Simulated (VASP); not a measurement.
# ZrNbTe2Se2 in VASP: a series of runs

ZrNbTe2Se2 is run at these levels: PBE+D3(BJ); tasks: single point.

Program: VASP 6.6.1. These are calculated values, not measurements. Logs are shortened: lines on timing, memory, paths and dates and some standing lists are left out, and cuts for length are marked.

## (1) The cell of the first run

The cell holds a slab with vacuum, 6 atoms: a = 3.674 Å, b = 3.674 Å, c = 24.440 Å, α = 90.00°, β = 90.00°, γ = 120.00°.

## (2) Single point, PBE+D3(BJ)

Contents of INCAR:

```
PREC = Accurate
ENCUT = 400
EDIFF = 1E-6
ISMEAR = 0
SIGMA = 0.1
LREAL = F
LASPH = T
NELM = 120
ALGO = Normal
ISIF = 2
LWAVE = F
LCHARG = F
LDIPOL = T
IDIPOL = 3
DIPOL = 0.5 0.5 0.386
GGA = PE
IVDW = 12
NBANDS = 34
GGA_COMPAT = F
NELMDL = -8
```

Contents of KPOINTS:

```
regular mesh
0
Gamma
  9 9 1
```

Contents of POSCAR:

```
ZrNbTe2Se2
1.0
    3.6744288162      0.0000000000      0.0000000000
   -1.8372144081      3.1821486992      0.0000000000
    0.0000000000      0.0000000000     24.4404066325
Zr Se Nb Te
1 2 1 2
Direct
    0.0000000000      0.0000000000      0.2506027383
    0.3333333333      0.6666666667      0.3176639233
    0.6666666667      0.3333333333      0.1841213228
    0.3333333333      0.6666666667      0.5200984270
    0.6666666667      1.3333333333      0.5955369289
    1.0000000000      1.0000000000      0.4451479212
```

Potentials or basis: VASP PAW PBE potentials, release 64 (Zr_sv, Se, Nb_sv, Te).

Started as:

```bash
cat potpaw_PBE.64/Zr_sv/POTCAR potpaw_PBE.64/Se/POTCAR potpaw_PBE.64/Nb_sv/POTCAR potpaw_PBE.64/Te/POTCAR > POTCAR
mpirun -np 1 vasp_std > vasp.out
```

OUTCAR:

```text
PREC = Accurate
   ENCUT = 400
   EDIFF = 1E-6
   ISMEAR = 0
   LREAL = F
   LASPH = T
   NELM = 120
   ISIF = 2
   GGA = PE
   IVDW = 12
   NELMDL = -8
 IVDW          = 12

 ion  position               nearest neighbor table
   1  0.000  0.000  0.251-   3 2.67   3 2.67   3 2.67   2 2.68   2 2.68   2 2.68
   2  0.333  0.667  0.318-   1 2.68   1 2.68   1 2.68
   3  0.667  0.333  0.184-   1 2.67   1 2.67   1 2.67
   4  0.333  0.667  0.520-   6 2.80   6 2.80   6 2.80   5 2.81   5 2.81   5 2.81
   5  0.667  0.333  0.596-   4 2.81   4 2.81   4 2.81
   6  0.000  0.000  0.445-   4 2.80   4 2.80   4 2.80

  LATTYP: Found a hexagonal cell.
 ALAT       =     3.6744288162
 C/A-ratio  =     6.6514845858

  Lattice vectors:

 A1 = (   3.6744288162,   0.0000000000,   0.0000000000)
 A2 = (  -1.8372144081,   3.1821486992,   0.0000000000)
 A3 = (   0.0000000000,   0.0000000000,  24.4404066325)

Analysis of symmetry for initial positions (statically):
=====================================================================
 Subroutine PRICEL returns:
 Original cell was already a primitive cell.

 Routine SETGRP: Setting up the symmetry group for a
 hexagonal supercell.

 Subroutine GETGRP returns: Found  6 space group operations
 (whereof  6 operations were pure point group operations)
 out of a pool of 24 trial point group operations.

The static configuration has the point symmetry C_3v.

Analysis of symmetry for dynamics (positions and initial velocities):
=====================================================================
 Subroutine PRICEL returns:
 Original cell was already a primitive cell.

 Routine SETGRP: Setting up the symmetry group for a
 hexagonal supercell.

 Subroutine GETGRP returns: Found  6 space group operations
 (whereof  6 operations were pure point group operations)
 out of a pool of 24 trial point group operations.

The dynamic configuration has the point symmetry C_3v.

 Subroutine INISYM returns: Found  6 space group operations
 (whereof  6 operations are pure point group operations),
 and found     1 'primitive' translations

----------------------------------------------------------------------------------------

                                     Primitive cell

  volume of cell :     285.7714

  direct lattice vectors                    reciprocal lattice vectors
     3.674428816  0.000000000  0.000000000     0.272151142  0.157126535  0.000000000
    -1.837214408  3.182148699  0.000000000     0.000000000  0.314253071  0.000000000
     0.000000000  0.000000000 24.440406633     0.000000000  0.000000000  0.040915850

  length of vectors
     3.674428816  3.674428816 24.440406633     0.314253071  0.314253071  0.040915850

  position of ions in fractional coordinates (direct lattice)
     0.000000000  0.000000000  0.250602738
     0.333333333  0.666666667  0.317663923
     0.666666667  0.333333333  0.184121323
     0.333333333  0.666666667  0.520098427
     0.666666667  0.333333333  0.595536929
     0.000000000  0.000000000  0.445147921

  ion indices of the primitive-cell ions
   primitive index   ion index
                 1           1
                 2           2
                 3           3
                 4           4
                 5           5
                 6           6

----------------------------------------------------------------------------------------

 KPOINTS: regular mesh

Automatic generation of k-mesh.
 Grid dimensions read from file:
 generate k-points for:    9    9    1

 Generating k-lattice:

  Cartesian coordinates                     Fractional coordinates (reciprocal lattice)
     0.030239016  0.017458504  0.000000000     0.111111111 -0.000000000  0.000000000
     0.000000000  0.034917008  0.000000000     0.000000000  0.111111111  0.000000000
     0.000000000  0.000000000  0.040915850     0.000000000  0.000000000  1.000000000

  Length of vectors
     0.034917008  0.034917008  0.040915850

  Shift w.r.t. Gamma in fractional coordinates (k-lattice)
     0.000000000  0.000000000  0.000000000

 Subroutine IBZKPT returns following result:
 ===========================================

 Found     12 irreducible k-points:

 Following reciprocal coordinates:
            Coordinates               Weight
  0.000000  0.000000  0.000000      1.000000
  0.111111  0.000000  0.000000      6.000000
  0.222222  0.000000  0.000000      6.000000
  0.333333  0.000000  0.000000      6.000000
  0.444444  0.000000  0.000000      6.000000
  0.111111  0.111111  0.000000      6.000000
  0.222222  0.111111  0.000000     12.000000
  0.333333  0.111111  0.000000     12.000000
  0.444444  0.111111  0.000000      6.000000
  0.222222  0.222222  0.000000      6.000000
  0.333333  0.222222  0.000000     12.000000
  0.333333  0.333333  0.000000      2.000000
   k-points           NKPTS =     12   k-points in BZ     NKDIM =     12   number of bands    NBANDS=     34
   number of dos      NEDOS =    301   number of ions     NIONS =      6
   total plane-waves  NPLWV =  92160
   dimension x,y,z NGX =    24 NGY =   24 NGZ =  160
   dimension x,y,z NGXF=    48 NGYF=   48 NGZF=  320
   ions per type =               1   2   1   2
   NGX,Y,Z   is equivalent  to a cutoff of  10.86, 10.86, 10.88 a.u.
   NGXF,Y,Z  is equivalent  to a cutoff of  21.72, 21.72, 21.77 a.u.
 SYSTEM =  unknown system
   PREC   = accura    normal or accurate (medium, high low for compatibility)
   ISTART =      0    job   : 0-new  1-cont  2-samecut
   ICHARG =      2    charge: 1-file 2-atom 10-const
   ISPIN  =      1    spin polarized calculation?
   LNONCOLLINEAR =      F non collinear calculations
   LSORBIT =      F    spin-orbit coupling
   LASPH  =      T    aspherical Exc in radial PAW
   ENCUT  =  400.0 eV  29.40 Ry    5.42 a.u.   5.99  5.99 39.86*2*pi/ulx,y,z
   NELM   =    120;   NELMIN=  2; NELMDL= -8     # of ELM steps
   EDIFF  = 0.1E-05   stopping-criterion for ELM
   LREAL  =      F    real-space projection
   EDIFFG = 0.1E-04   stopping-criterion for IOM
   NSW    =      0    number of steps for IOM
   IBRION =     -1    ionic relax: 0-MD 1-quasi-New 2-CG
   NFREE  =      0    steps in history (QN), initial steepest desc. (CG)
   ISIF   =      2    stress and relaxation
   ISYM   =      2    0-nonsym 1-usesym 2-fastsym
   POTIM  = 0.5000    time-step for ionic-motion
   TEBEG  =    0.0;   TEEND  =   0.0 temperature during run
   PSTRESS=    0.0 pullay stress
   NELECT =      49.0000    total number of electrons
   NUPDOWN=      -1.0000    fix difference up-down
   EMIN   =  10.00;   EMAX   =-10.00  energy-range for DOS
   EFERMI =   0.00;   METHOD = LEGACY
   ISMEAR =     0;   SIGMA  =   0.10  broadening in eV -4-tet -1-fermi 0-gaus
   EFERMI_NEDOS =   21; number of points for ismear=-14 and -15
   IALGO  =     38    algorithm
   IMIX   =      4    mixing-type and parameters
     AMIX     =   0.40;   BMIX     =  1.00
     AMIX_MAG =   1.60;   BMIX_MAG =  1.00
  volume/ion in A,a.u.               =      47.63       321.41
  Fermi-wavevector in a.u.,A,eV,Ry     =   0.909496  1.718698 11.254498  0.827182
  Thomas-Fermi vector in A             =   2.033547
   LORBIT       =      0    0 simple, 1 ext, 2 COOP (PROOUT), +10 PAW based schemes
   GGA     = PE    functional components
   LHFCALC =     F    Hartree Fock is set to
   AEXX    =    0.0000 exact exchange contribution
   IVDW    =    12    specifies the selected vdW correction
   LEPSILON=     F    determine dielectric tensor
   LRPA    =     F    only Hartree local field effects (RPA)
 non-spin polarized calculation
 Gauss-broadening in eV      SIGMA  =   0.10
  energy-cutoff  :      400.00
  volume of cell :      285.77
 maximum number of plane-waves:      5262
 NGX is ok and might be reduce to    24
   NGX = 11   NGY = 11   NGZ = 79

 dipolmoment           0.000000      0.000000      0.372761 electrons x Angstroem

 number of electron      48.9999994 magnetization

 dipolmoment           0.000000      0.000000     -0.040258 electrons x Angstroem

 Free energy of the ion-electron system (eV)
  ---------------------------------------------------
  ext. energy  EPLUGINS =         0.00000000
  ---------------------------------------------------
  free energy    TOTEN  =       -37.23845129 eV

  energy without entropy =      -37.20640231  energy(sigma->0) =      -37.22242680

 E-fermi :   1.1981     XC(G=0):  -5.8320

 val. band max:        1.1974646209   @ k =   0.3333   0.1111   0.0000
 cond. band min:       1.2119109552   @ k =   0.1111   0.1111   0.0000
 fundamental gap:      0.0144463343
 Fermi energy:         1.1981371037

 k-point     1 :       0.0000    0.0000    0.0000
  band No.  band energies     occupation
      1     -54.1668      2.00000
      2     -48.3098      2.00000
      3     -30.2134      2.00000
      4     -30.2134      2.00000
      5     -30.1928      2.00000
      6     -26.3770      2.00000
[... 26 lines left out ...]
     33       5.2327      0.00000
     34       5.4494      0.00000

 k-point     2 :       0.1111    0.0000    0.0000
  band No.  band energies     occupation
      1     -54.1657      2.00000
      2     -48.3076      2.00000
      3     -30.2291      2.00000
      4     -30.2170      2.00000
      5     -30.1892      2.00000
      6     -26.3699      2.00000
[... 26 lines left out ...]
     33       4.8789      0.00000
     34       5.4710      0.00000

 k-point     3 :       0.2222    0.0000    0.0000
  band No.  band energies     occupation
      1     -54.1629      2.00000
      2     -48.3022      2.00000
      3     -30.2687      2.00000
      4     -30.2262      2.00000
      5     -30.1801      2.00000
      6     -26.3563      2.00000
[... 26 lines left out ...]
     33       4.8022      0.00000
     34       5.4164      0.00000
[... 260 lines left out ...]
 k-point    11 :       0.3333    0.2222    0.0000
  band No.  band energies     occupation
      1     -54.1567      2.00000
      2     -48.2900      2.00000
      3     -30.3252      2.00000
      4     -30.2759      2.00000
      5     -30.1599      2.00000
      6     -26.4557      2.00000
[... 26 lines left out ...]
     33       5.1179      0.00000
     34       6.0956      0.00000

 k-point    12 :       0.3333    0.3333    0.0000
  band No.  band energies     occupation
      1     -54.1561      2.00000
      2     -48.2890      2.00000
      3     -30.3056      2.00000
      4     -30.3052      2.00000
      5     -30.1581      2.00000
      6     -26.4183      2.00000
[... 26 lines left out ...]
     33       5.4438      0.00000
     34       5.5615      0.00000

------------------------ aborting loop because EDIFF is reached ----------------------------------------

 vacuum level on the upper side and lower side of the slab       (xc-potential included)        -0.717        -0.117

 Edisp (eV)   -2.37994

 E8    (eV) :    -1.1254

  FORCE on cell =-STRESS in cart. coord.  units (eV):
  Direction    XX          YY          ZZ          XY          YZ          ZX
  --------------------------------------------------------------------------------------
  -------------------------------------------------------------------------------------
  Total      -0.03403    -0.03403    -0.21608     0.00000     0.00000     0.00000
  in kB      -0.19080    -0.19080    -1.21145     0.00000     0.00000     0.00000
  external pressure =       -0.53 kB  Pullay stress =        0.00 kB

 VOLUME and BASIS-vectors are now :
 -----------------------------------------------------------------------------
  energy-cutoff  :      400.00
  volume of cell :      285.77
      direct lattice vectors                 reciprocal lattice vectors
     3.674428816  0.000000000  0.000000000     0.272151142  0.157126535  0.000000000
    -1.837214408  3.182148699  0.000000000     0.000000000  0.314253071  0.000000000
     0.000000000  0.000000000 24.440406633     0.000000000  0.000000000  0.040915850

 POSITION                                       TOTAL-FORCE (eV/Angst)
 -----------------------------------------------------------------------------------
      0.00000      0.00000      6.12483        -0.000000      0.000000      0.008402
     -0.00000      2.12143      7.76384         0.000000     -0.000000      0.031431
      1.83721      1.06072      4.50000        -0.000000      0.000000     -0.016647
     -0.00000      2.12143     12.71142         0.000000     -0.000000     -0.011465
      1.83721      1.06072     14.55516         0.000000      0.000000     -0.005108
      0.00000      0.00000     10.87960        -0.000000      0.000000     -0.006613
 -----------------------------------------------------------------------------------
    total drift:                                0.000000     -0.000000      0.000625

  FREE ENERGIE OF THE ION-ELECTRON SYSTEM (eV)
  ---------------------------------------------------
  free  energy   TOTEN  =       -39.6183891620 eV

  energy  without entropy=      -39.5863401783  energy(sigma->0) =      -39.60236467

 vacuum level on the upper side and lower side of the slab         5.420         6.032
```

Run time: 3.3 min. Hardware: 1 thread of Intel Xeon 8481C, shared host; peak memory 0.34 GiB.

What came out:

| Quantity | Value |
| --- | --- |
| Free energy | -39.6184 eV |
| Largest force | 0.031 eV/Å |
| Band gap on the k mesh | zero (an odd number of electrons rules out a gap without spin polarisation) |
| Dispersion energy per atom | -0.397 eV |

Forces on the atoms (eV/Å):
```
Zr   0.000  0.000  0.008
Se   0.000  0.000  0.031
Se   0.000  0.000 -0.017
Nb   0.000  0.000 -0.011
Te   0.000  0.000 -0.005
Te   0.000  0.000 -0.007
```

Caveat: three body term missing; spin-orbit coupling is left out, which moves the levels of the heavy elements; an odd number of electrons without spin polarisation forces a metal; a magnetic or distorted state may lie lower.

## (3) Single point, PBE+D3(BJ) (layers slid over each other, then relaxed in part)

Contents of INCAR:

```
SYSTEM = ZrNbTe2Se2
PREC = Accurate ; ENCUT = 400
EDIFF = 1E-6 ; ISMEAR = 0
SIGMA = 0.1 ; LREAL = .False.
LASPH = .True. ; NELM = 120
ALGO = Normal ; ISIF = 2
LWAVE = .False. ; LCHARG = .True.
LDIPOL = .True. ; IDIPOL = 3
DIPOL = 0.5 0.5 0.385 ; GGA = PE
IVDW = 12 ; LELF = .True.
LVHAR = .True. ; LVACPOTAV = .True.
NBANDS = 34 ; GGA_COMPAT = .False.
NELMDL = -8
```

Contents of KPOINTS:

```
Automatic mesh
0
Gamma
  9 9 1
  0 0 0
```

Contents of POSCAR:

```
ZrNbTe2Se2
1.0
    3.6744288162      0.0000000000      0.0000000000
   -1.8372144081      3.1821486992      0.0000000000
    0.0000000000      0.0000000000     24.4404066325
Zr Se Nb Te
1 2 1 2
Direct
    0.0000000000      0.0000000000      0.2505802366
    0.3333333333      0.6666666667      0.3176252884
    0.6666666667      0.3333333333      0.1841213228
    0.3333333333      0.6666666667      0.5184760325
    0.6666666667      1.3333333333      0.5939158751
    1.0000000000      1.0000000000      0.4436010038
```

Potentials or basis: VASP PAW PBE potentials, release 64 (Zr_sv, Se, Nb_sv, Te).

Started as:

```bash
cat potpaw_PBE.64/Zr_sv/POTCAR potpaw_PBE.64/Se/POTCAR potpaw_PBE.64/Nb_sv/POTCAR potpaw_PBE.64/Te/POTCAR > POTCAR
mpirun -np 1 vasp_std > vasp.out
```

Wall time 5.5 min (1 thread of Intel Xeon (Emerald Rapids), shared host); peak memory 0.34 GiB.

It converged, with:

```
Free energy                : -39.6189 eV
Largest force              : 0.022 eV/Å
Band gap on the k mesh     : zero (an odd number of electrons rules out a gap without spin polarisation)
Dispersion energy per atom : -0.398 eV
```

Forces on the atoms (eV/Å):
```
Zr   0.000  0.000  0.000
Se   0.000  0.000  0.022
Se   0.000  0.000 -0.020
Nb   0.000  0.000 -0.003
Te   0.000  0.000 -0.001
Te   0.000  0.000  0.003
```

Levels at points of the mesh, in eV from the Fermi level:
```
           k point  band 21  band 22  band 23  band 24  band 25  band 26  band 27  band 28
(0.00, 0.00, 0.00)    -0.13    -0.13     0.04     0.09     0.09     0.96     0.96     1.11
```

Caveat: the cell differs from its parent crystal (layers slid over each other, then relaxed in part); spin-orbit coupling is left out, which moves the levels of the heavy elements; an odd number of electrons without spin polarisation forces a metal; a magnetic or distorted state may lie lower.
